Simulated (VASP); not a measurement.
# LaSi7O15 (a cell with a defect) in VASP: a series of runs

LaSi7O15 (a cell with a defect) is run at these levels: PBE; tasks: single point.

Everything below comes from runs of VASP 6.6.1. Logs are shortened: lines on timing, memory, paths and dates and some standing lists are left out, and cuts for length are marked.

### Step 1. The cell of the first run

The cell holds a defect, 23 atoms: a = 8.726 Å, b = 8.726 Å, c = 7.186 Å, α = 65.69°, β = 65.69°, γ = 48.63°.

### Step 2. Single point, PBE

INCAR reads:

```
SYSTEM = LaSi7O15
PREC     = Accurate       ! precision mode
ENCUT    = 520            ! plane-wave cutoff, eV
EDIFF    = 1E-6           ! SCF threshold, eV
ISMEAR   = -1             ! smearing method
SIGMA    = 0.01           ! smearing width, eV
LREAL    = .False.        ! projectors in reciprocal space
LASPH    = .True.         ! aspherical terms in the spheres
NELM     = 200            ! most SCF steps
ALGO     = Normal         ! electronic algorithm
ISIF     = 2              ! what is computed and relaxed
LWAVE    = .False.        ! write WAVECAR
LCHARG   = .False.        ! write CHGCAR
GGA      = PE             ! functional
NBANDS   = 82             ! bands
NELECT   = 128.0        
GGA_COMPAT= .False.      
LMAXMIX  = 6              ! l up to which the mixer works
```

KPOINTS reads:

```
regular mesh
0
Gamma
  1 1 1
  0 0 0
```

POSCAR reads:

```
LaSi7O15
1.0
    0.0000000000      5.0813926900      7.0944098900
    5.0813926900      0.0000000000      7.0944098900
    5.0813926900      5.0813926900      0.0000000000
Si La O
7 1 15
Direct
    0.2543626981      0.2422378726      0.4252551174
    0.7438252727      0.7456544957      0.9512438796
    0.0170333376      0.7138932766      0.1586718391
    0.6816907585      0.0408227527      0.5024897146
    0.4094722451      0.8246381511      0.3541404565
    0.9737995285      0.2837855474      0.8870489783
    0.0167242347     -0.0071678373      0.3016772546
    0.5057819159      0.6280474124      0.8652540235
    0.1487837284      0.2275001403      0.6721050032
    0.5357610143      0.7688780104      0.1159603153
    0.8962618034      0.8746344649      0.3321222993
    0.4802636485      0.1882431158      0.4041820683
    0.8416081633      0.7925472040      1.0477531960
    0.2182761225      0.8057089745      0.4053479887
    0.7760124170      0.2946855153      0.9138689844
    0.0827127190      0.1182330992      0.0894383138
    0.5503902546      0.6743588274      0.5241157585
    0.2988678680      0.0711344353      0.3357632650
    0.8881441389      0.5208094112      0.8887208961
    0.1701929636      0.7740396228      1.0094330495
    0.8008997067      0.1421340485      0.4593504630
    0.1223735081      0.4730130097      0.2806215220
    0.6544745725      0.9143820586      0.7373853823
```

Potentials or basis: VASP PAW PBE potentials, release 64 (Si, La, O).

Run with:

```
$ cat potpaw_PBE.64/Si/POTCAR potpaw_PBE.64/La/POTCAR potpaw_PBE.64/O/POTCAR > POTCAR
$ mpirun -np 1 vasp_gam > vasp.out
```

OUTCAR:

```text
SYSTEM = LaSi7O15
   PREC = Accurate
   ENCUT = 520
   EDIFF = 1E-6
   ISMEAR = -1
   LREAL = .False.
   LASPH = .True.
   NELM = 200
   ISIF = 2
   GGA = PE
   NELECT = 128.0

 ion  position               nearest neighbor table
   1  0.254  0.242  0.425-  18 1.62   9 1.62  22 1.63  12 1.65   4 3.09   5 3.13
   2  0.744  0.746  0.951-  13 1.60  19 1.62  10 1.64  23 1.66   5 3.07   3 3.11   8 3.19
   3  0.017  0.714  0.159-  20 1.58  13 1.62  22 1.62  11 1.74   7 3.01   2 3.11
   4  0.682  0.041  0.502-  12 1.59  23 1.61  21 1.64  11 1.76   7 2.49   1 3.09
   5  0.409  0.825  0.354-  17 1.58  18 1.64  14 1.66  10 1.67   7 2.83   2 3.07   1 3.13
   6  0.974  0.284  0.887-  15 1.60   9 1.63  16 1.64  19 1.68   7 2.98   8 3.11
   7  0.017  0.993  0.302-  16 1.61  14 1.61  21 1.66  11 1.81   4 2.49   5 2.83   6 2.98   3 3.01

   8  0.506  0.628  0.865-  15 2.22  20 2.22  17 2.22  10 2.73   6 3.11   2 3.19
   9  0.149  0.228  0.672-   1 1.62   6 1.63
  10  0.536  0.769  0.116-   2 1.64   5 1.67   8 2.73
  11  0.896  0.875  0.332-   3 1.74   4 1.76   7 1.81
  12  0.480  0.188  0.404-   4 1.59   1 1.65
  13  0.842  0.793  0.048-   2 1.60   3 1.62
  14  0.218  0.806  0.405-   7 1.61   5 1.66
  15  0.776  0.295  0.914-   6 1.60   8 2.22
  16  0.083  0.118  0.089-   7 1.61   6 1.64
  17  0.550  0.674  0.524-   5 1.58   8 2.22
  18  0.299  0.071  0.336-   1 1.62   5 1.64
  19  0.888  0.521  0.889-   2 1.62   6 1.68
  20  0.170  0.774  0.009-   3 1.58   8 2.22
  21  0.801  0.142  0.459-   4 1.64   7 1.66
  22  0.122  0.473  0.281-   3 1.62   1 1.63
  23  0.654  0.914  0.737-   4 1.61   2 1.66

  LATTYP: Found a body centered tetragonal cell.
 ALAT       =     7.1861744579
 C/A-ratio  =     1.9744608015

  Lattice vectors:

 A1 = (  -5.0813926900,   0.0000000000,   7.0944098900)
 A2 = (   5.0813926900,   0.0000000000,   7.0944098900)
 A3 = (   0.0000000000,   5.0813926900,  -7.0944098900)

Analysis of symmetry for initial positions (statically):
=====================================================================
 Subroutine PRICEL returns:
 Original cell was already a primitive cell.

 Routine SETGRP: Setting up the symmetry group for a
 body centered tetragonal supercell.

 Subroutine GETGRP returns: Found  1 space group operations
 (whereof  1 operations were pure point group operations)
 out of a pool of 16 trial point group operations.

The static configuration has the point symmetry C_1 .

Analysis of symmetry for dynamics (positions and initial velocities):
=====================================================================
 Subroutine PRICEL returns:
 Original cell was already a primitive cell.

 Routine SETGRP: Setting up the symmetry group for a
 body centered tetragonal supercell.

 Subroutine GETGRP returns: Found  1 space group operations
 (whereof  1 operations were pure point group operations)
 out of a pool of 16 trial point group operations.

The dynamic configuration has the point symmetry C_1 .

 Subroutine INISYM returns: Found  1 space group operations
 (whereof  1 operations are pure point group operations),
 and found     1 'primitive' translations

----------------------------------------------------------------------------------------

                                     Primitive cell

  volume of cell :     366.3632

  direct lattice vectors                    reciprocal lattice vectors
     0.000000000  5.081392690  7.094409890    -0.098398221  0.098398221  0.070478025
     5.081392690  0.000000000  7.094409890     0.098398221 -0.098398221  0.070478025
     5.081392690  5.081392690  0.000000000     0.098398221  0.098398221 -0.070478025

  length of vectors
     8.726465685  8.726465685  7.186174458     0.155985806  0.155985806  0.155985806

  position of ions in fractional coordinates (direct lattice)
     0.254362698  0.242237873  0.425255117
     0.743825273  0.745654496  0.951243880
     0.017033338  0.713893277  0.158671839
     0.681690758  0.040822753  0.502489715
     0.409472245  0.824638151  0.354140456
     0.973799529  0.283785547  0.887048978
[... 15 lines left out ...]
     0.122373508  0.473013010  0.280621522
     0.654474572  0.914382059  0.737385382

  ion indices of the primitive-cell ions
   primitive index   ion index
                 1           1
                 2           2
                 3           3
                 4           4
                 5           5
                 6           6
[... 15 lines left out ...]
                22          22
                23          23

----------------------------------------------------------------------------------------

 KPOINTS: regular mesh

Automatic generation of k-mesh.
 Grid dimensions read from file:
 generate k-points for:    1    1    1

 Generating k-lattice:

  Cartesian coordinates                     Fractional coordinates (reciprocal lattice)
    -0.098398221  0.098398221  0.070478025     1.000000000  0.000000000  0.000000000
     0.098398221 -0.098398221  0.070478025     0.000000000  1.000000000  0.000000000
     0.098398221  0.098398221 -0.070478025    -0.000000000 -0.000000000  1.000000000

  Length of vectors
     0.155985806  0.155985806  0.155985806

  Shift w.r.t. Gamma in fractional coordinates (k-lattice)
     0.000000000  0.000000000  0.000000000

 Subroutine IBZKPT returns following result:
 ===========================================

 Found      1 irreducible k-points:

 Following reciprocal coordinates:
            Coordinates               Weight
  0.000000  0.000000  0.000000      1.000000
   k-points           NKPTS =      1   k-points in BZ     NKDIM =      1   number of bands    NBANDS=     82
   number of dos      NEDOS =    301   number of ions     NIONS =     23
   total plane-waves  NPLWV = 264600
   dimension x,y,z NGX =    70 NGY =   70 NGZ =   54
   dimension x,y,z NGXF=   140 NGYF=  140 NGZF=  108
   ions per type =               7   1  15
   NGX,Y,Z   is equivalent  to a cutoff of  13.34, 13.34, 12.49 a.u.
   NGXF,Y,Z  is equivalent  to a cutoff of  26.67, 26.67, 24.98 a.u.
 SYSTEM =  LaSi7O15
   PREC   = accura    normal or accurate (medium, high low for compatibility)
   ISTART =      0    job   : 0-new  1-cont  2-samecut
   ICHARG =      2    charge: 1-file 2-atom 10-const
   ISPIN  =      1    spin polarized calculation?
   LNONCOLLINEAR =      F non collinear calculations
   LSORBIT =      F    spin-orbit coupling
   LASPH  =      T    aspherical Exc in radial PAW
   ENCUT  =  520.0 eV  38.22 Ry    6.18 a.u.  16.23 16.23 13.36*2*pi/ulx,y,z
   NELM   =    200;   NELMIN=  2; NELMDL= -5     # of ELM steps
   EDIFF  = 0.1E-05   stopping-criterion for ELM
   LREAL  =      F    real-space projection
   EDIFFG = 0.1E-04   stopping-criterion for IOM
   NSW    =      0    number of steps for IOM
   IBRION =     -1    ionic relax: 0-MD 1-quasi-New 2-CG
   NFREE  =      0    steps in history (QN), initial steepest desc. (CG)
   ISIF   =      2    stress and relaxation
   ISYM   =      2    0-nonsym 1-usesym 2-fastsym
   POTIM  = 0.5000    time-step for ionic-motion
   TEBEG  =    0.0;   TEEND  =   0.0 temperature during run
   PSTRESS=    0.0 pullay stress
   NELECT =     128.0000    total number of electrons
   NUPDOWN=      -1.0000    fix difference up-down
   EMIN   =  10.00;   EMAX   =-10.00  energy-range for DOS
   EFERMI =   0.00;   METHOD = LEGACY
   ISMEAR =    -1;   SIGMA  =   0.01  broadening in eV -4-tet -1-fermi 0-gaus
   EFERMI_NEDOS =   21; number of points for ismear=-14 and -15
   IALGO  =     38    algorithm
   IMIX   =      4    mixing-type and parameters
     AMIX     =   0.40;   BMIX     =  1.00
     AMIX_MAG =   1.60;   BMIX_MAG =  1.00
  volume/ion in A,a.u.               =      15.93       107.49
  Fermi-wavevector in a.u.,A,eV,Ry     =   1.153031  2.178912 18.088672  1.329480
  Thomas-Fermi vector in A             =   2.289678
   LORBIT       =      0    0 simple, 1 ext, 2 COOP (PROOUT), +10 PAW based schemes
   GGA     = PE    functional components
   LHFCALC =     F    Hartree Fock is set to
   AEXX    =    0.0000 exact exchange contribution
   IVDW    =     0    specifies the selected vdW correction
   LEPSILON=     F    determine dielectric tensor
   LRPA    =     F    only Hartree local field effects (RPA)
 non-spin polarized calculation
  energy-cutoff  :      520.00
  volume of cell :      366.36
 maximum number of plane-waves:      4932
 NGX is ok and might be reduce to    70
   NGX = 33   NGY = 33   NGZ = 27

 number of electron     127.9999995 magnetization

 Free energy of the ion-electron system (eV)
  ---------------------------------------------------
  ext. energy  EPLUGINS =         0.00000000
  ---------------------------------------------------
  free energy    TOTEN  =      -182.67844473 eV

  energy without entropy =     -182.67844473  energy(sigma->0) =     -182.67844473

 E-fermi :   0.8724     XC(G=0):  -8.1315

 val. band max:        0.5857795899   @ k =   0.0000   0.0000   0.0000
 cond. band min:       5.1611229700   @ k =   0.0000   0.0000   0.0000
 fundamental gap:      4.5753433801
 Fermi energy:         0.8723968541

 k-point     1 :       0.0000    0.0000    0.0000
  band No.  band energies     occupation
      1     -28.8626      2.00000
      2     -19.9487      2.00000
      3     -18.9504      2.00000
      4     -18.4911      2.00000
      5     -18.4349      2.00000
      6     -18.3888      2.00000
[... 68 lines left out ...]
     75       7.6708      0.00000
     76       7.8656      0.00000
 [bands above 76 left out]

------------------------ aborting loop because EDIFF is reached ----------------------------------------

  FORCE on cell =-STRESS in cart. coord.  units (eV):
  Direction    XX          YY          ZZ          XY          YZ          ZX
  --------------------------------------------------------------------------------------
  -------------------------------------------------------------------------------------
  Total       -7.2555775     -1.5722612     -2.9249434     -2.2614338      5.3398475     -2.8991313
  in kB      -31.7300516     -6.8758039    -12.7913466     -9.8896900     23.3521915    -12.6784649
  external PRESSURE =     -17.1324007 kB  Pullay stress =       0.0000000 kB

 VOLUME and BASIS-vectors are now :
 -----------------------------------------------------------------------------
  energy-cutoff  :      520.00
  volume of cell :      366.36
      direct lattice vectors                 reciprocal lattice vectors
     0.000000000  5.081392690  7.094409890    -0.098398221  0.098398221  0.070478025
     5.081392690  0.000000000  7.094409890     0.098398221 -0.098398221  0.070478025
     5.081392690  5.081392690  0.000000000     0.098398221  0.098398221 -0.070478025

 POSITION                                       TOTAL-FORCE (eV/Angst)
 -----------------------------------------------------------------------------------
      3.39179      3.45340      3.52309         0.043407      0.002398      0.021756
      8.62261      8.61331     10.56698        -0.010901     -0.005108     -0.008084
      4.43385      0.89283      5.18549         0.069392      0.049638     -0.199917
      2.76078      6.01729      5.12581         0.010219     -0.004884     -0.022298
      5.98984      3.88022      8.75529        -0.017358     -0.141094      0.130573
      5.94947      9.45570      8.92182        -0.031590      0.052863      0.124696
[... 15 lines left out ...]
      3.82951      2.04778      4.22392         0.242455      0.060214     -0.163098
      8.39328      7.07259     11.13011        -0.077054      0.051464      0.010125
 -----------------------------------------------------------------------------------
    total drift:                                0.001519      0.001465     -0.000034

  FREE ENERGIE OF THE ION-ELECTRON SYSTEM (eV)
  ---------------------------------------------------
  free  energy   TOTEN  =      -182.6784447285 eV

  energy  without entropy=     -182.6784447285  energy(sigma->0) =     -182.67844473
```

It took 95 s on 1 thread of Intel Xeon Platinum 8488C (Sapphire Rapids), shared host; peak memory 0.56 GiB.

What came out:

```
Free energy   : -182.6784 eV
Largest force : 0.431 eV/Å
```

Forces in eV/Å, atoms in the order of the input:
```
Si   0.043  0.002  0.022
Si  -0.011 -0.005 -0.008
Si   0.069  0.050 -0.200
Si   0.010 -0.005 -0.022
Si  -0.017 -0.141  0.131
Si  -0.032  0.053  0.125
Si  -0.036  0.014  0.015
La  -0.044 -0.186 -0.076
O   -0.068  0.060 -0.110
O   -0.004 -0.033  0.000
O   -0.012 -0.014  0.010
O    0.117 -0.008  0.012
O   -0.013  0.007  0.003
O    0.072  0.065  0.102
O    0.047 -0.187 -0.004
O   -0.035 -0.055 -0.039
O    0.087  0.059  0.200
O   -0.011 -0.063  0.118
O   -0.054  0.087  0.020
O   -0.343  0.175 -0.192
O    0.070  0.013  0.046
O    0.242  0.060 -0.163
O   -0.077  0.051  0.010
```

Levels at points of the mesh, in eV from the Fermi level:
```tsv
k point	band 61	band 62	band 63	band 64	band 65	band 66	band 67	band 68
(0.00, 0.00, 0.00)	-0.75	-0.69	-0.52	-0.29	4.29	5.16	5.21	5.24
```

Caveat: the k points lie up to 0.98 Å⁻¹ apart; the cell carries a net charge on a neutralising background, which shifts energy and pressure; the cell is charged against a uniform background, so pressure and absolute levels hang on convention; spin-orbit coupling is left out, which moves the levels of the heavy elements.

### Step 3. Single point, PBE

INCAR reads:

```
PREC = Accurate
ENCUT = 520
EDIFF = 1E-6
ISMEAR = -1
SIGMA = 0.01
LREAL = False
LASPH = True
NELM = 200
ALGO = Normal
ISIF = 2
LWAVE = False
LCHARG = True
GGA = PE
LELF = True
LVHAR = True
NBANDS = 82
NELECT = 128.0
GGA_COMPAT = False
LMAXMIX = 6
```

KPOINTS reads:

```
regular mesh
0
Gamma
  1 1 1
```

POSCAR reads:

```
LaSi7O15
1.0
    0.0000000000      5.0813926900      7.0944098900
    5.0813926900      0.0000000000      7.0944098900
    5.0813926900      5.0813926900      0.0000000000
Si La O
7 1 15
Direct
    0.2486940107      0.2460787828      0.4392831273
    0.7592910044      0.7293328789      0.9421498264
    0.0062962134      0.6807445801      0.1908088051
    0.6853998123      0.0416912467      0.4969213281
    0.4200093763      0.8659562137      0.3114210064
    0.9751838120      0.2846247047      0.8744207302
    0.0203061326     -0.0055049015      0.3101229648
    0.4653265939      0.6450298870      0.8225065651
    0.1743704528      0.1678161473      0.6868103823
    0.5347903558      0.7753332689      0.0910370884
    0.9072514895      0.8812676681      0.3122197024
    0.4676847813      0.2073799632      0.4222320733
    0.8302120938      0.7880203143      1.0629671165
    0.2261946658      0.8373934433      0.4090579503
    0.7632081398      0.3388835241      0.8691089249
    0.0749140898      0.0964044580      0.0754293390
    0.5682656869      0.7412769170      0.4730992150
    0.2997198349      0.1187115845      0.2821448586
    0.9297448937      0.4945803365      0.8963706156
    0.2231058449      0.5990153872      1.0253451973
    0.8028426802      0.1430688338      0.4630636161
    0.0500136125      0.4901563325      0.3914179274
    0.6893109978      0.8912017121      0.7210310949
```

Potentials or basis: VASP PAW PBE potentials, release 64 (Si, La, O).

Run with:

```
$ cat potpaw_PBE.64/Si/POTCAR potpaw_PBE.64/La/POTCAR potpaw_PBE.64/O/POTCAR > POTCAR
$ mpirun -np 1 vasp_gam > vasp.out
```

Wall time 1.9 min (1 thread of Intel Xeon Platinum 8488C (Sapphire Rapids), shared host); peak memory 0.56 GiB.

The run converged. Its results:

| Item | Value |
| --- | --- |
| Free energy | -182.6238 eV |
| Largest force | 0.961 eV/Å |

Forces on the atoms (eV/Å):
```
Si  -0.064  0.002 -0.057
Si   0.001 -0.031 -0.020
Si  -0.482  0.172  0.537
Si  -0.111 -0.024 -0.113
Si  -0.028 -0.042 -0.167
Si  -0.043  0.078  0.043
Si  -0.056 -0.045 -0.037
La   0.088  0.092  0.483
O   -0.049  0.042 -0.059
O   -0.018 -0.045 -0.107
O   -0.155  0.067  0.080
O   -0.128 -0.023 -0.110
O    0.141 -0.058 -0.126
O   -0.030 -0.037 -0.082
O    0.054 -0.066 -0.047
O    0.015 -0.034  0.043
O    0.183  0.088 -0.434
O   -0.090 -0.055 -0.035
O   -0.018  0.007 -0.011
O    0.846 -0.079  0.449
O    0.021 -0.057 -0.034
O   -0.011  0.037 -0.131
O   -0.065  0.011 -0.064
```

Levels at points of the mesh, in eV from the Fermi level:
```csv
k point,band 62,band 63,band 64,band 65,band 66,band 67
"(0.00, 0.00, 0.00)",-0.49,-0.42,-0.29,4.15,5.01,5.05
```

Caveat: the k points lie up to 0.98 Å⁻¹ apart; the cell carries a net charge on a neutralising background, which shifts energy and pressure; the cell is charged against a uniform background, so pressure and absolute levels hang on convention; spin-orbit coupling is left out, which moves the levels of the heavy elements.
